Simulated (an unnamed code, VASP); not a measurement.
# CdS: VASP beside the unnamed code

```
Cd S
1.0
     0.00000    2.99800    2.99800
     2.99800    0.00000    2.99800
     2.99800    2.99800    0.00000
Cd S
1 1
Direct
  0.00000 0.00000 0.00000
  0.25000 0.25000 0.25000
```

Change from the starting cell: hydrostatic strain +2.0%.

Alike in both runs: task single point; functional r2SCAN; k mesh 8 × 8 × 8; occupations fermi-dirac, width 0.02 eV; non-collinear spin, spin-orbit coupling.

```csv
,VASP,unnamed code
version,VASP 6.6.1,unnamed code
potentials or method,"VASP PAW PBE potentials, release 64 (Cd, S)","plane waves, PAW"
plane-wave cutoff (eV),520,500
valence electrons in the cell,18,26
```

```csv
,VASP,unnamed code,unnamed code less VASP
pressure (GPa),-3.0,-3.2,-0.25
```

VASP's potentials were made for PBE, not for r2SCAN. The functional is the same, so the differences come from potentials, cutoffs and numerics. VASP's potentials hold 18 valence electrons a cell and the unnamed code's 26, so a difference there can come from the potentials and not from the codes.

Cost of the runs:

- unnamed code: 15 s of wall time on 1 NVIDIA H100 GPU, with 2 threads of an AMD EPYC 7R13 (Zen 3).

Each time is that of a single run on a shared host, so it is rough. A run may also have computed things that aren't shown. The unnamed code was a development build.
